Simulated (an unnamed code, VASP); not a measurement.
**One calculation of RbBi, two programs**

File INCAR:

```
ALGO = Normal
EDIFF = 1E-6
ENCUT = 500
GGA = CA
GGA_COMPAT = False
ISIF = 2
ISMEAR = -1
LASPH = True
LCHARG = True
LELF = True
LREAL = False
LVHAR = True
LWAVE = False
NBANDS = 19
NELM = 120
PREC = Accurate
SIGMA = 0.15
```

KPOINTS

```
k-points
0
Gamma
  4 4 4
```

Contents of POSCAR:

```
RbBi
1.0
    4.1804400000      0.0000000000      0.0000000000
    0.0000000000      4.1804400000      0.0000000000
    0.0000000000      0.0000000000      4.1804400000
Bi Rb
1 1
Direct
    0.5000000000      0.5000000000      0.5000000000
    0.0000000000      0.0000000000      0.0000000000
```

Input for the unnamed code:

```yaml
crystal:
  lattice:
    - [4.18044, 0.0, 0.0]
    - [0.0, 4.18044, 0.0]
    - [0.0, 0.0, 4.18044]
  atoms:
    - { symbol: Bi, position: [0.5, 0.5, 0.5] }
    - { symbol: Rb, position: [0.0, 0.0, 0.0] }
  symmetry: { tolerance: 0.0003 }
kpoints:
  mp_grid: { grid: [4, 4, 4], shift: [0, 0, 0] }
magnetization:
  spin_polarized: false
scf:
  occupations: { method: fermi_dirac, width: 0.15 }
hamiltonian:
  pseudopotentials: { kind: paw }
  xc: lda
basis:
  ecutwfc: 420
output:
  forces: true
  stress: true
  eigenvalues: true
```

Alike in both runs: task single point; functional LDA; k mesh 4 × 4 × 4; occupations fermi-dirac, width 0.15 eV; no spin polarisation.

```csv
,VASP,unnamed code
version,VASP 6.6.1,unnamed code
potentials or method,"VASP PAW LDA potentials, release 64 (Bi_d, Rb_sv), cutoff 500 eV",PAW plane waves
valence electrons in the cell,24,24
```

|  | VASP | unnamed code | unnamed code less VASP |
| --- | --- | --- | --- |
| gap on the k mesh at the Fermi level (eV) | none | none | - |
| pressure (GPa) | -0.1 | -0.1 | -0.04 |

LDA's correlation is that of Perdew and Zunger in VASP and of Perdew and Wang (1992) in the unnamed code. A gap of «none» marks a metal or a gap that the smearing closes.

The k mesh is coarse, so the values compare programs but aren't converged. Spin-orbit coupling is off throughout.

How long it took:

- unnamed code: 0.8 s of wall time on 1 thread of an Intel Xeon Platinum 8559C (Emerald Rapids), started by `dft run input.yaml --threads 1 --pin off --max-ram 2560MiB --backend cpu --events-out ev --progress --plain --runs-dir out`.

Each time is that of a single run on a shared host, so it is rough. A run may also have computed things that aren't shown. The unnamed code was a development build. These times show the scale of the cost.
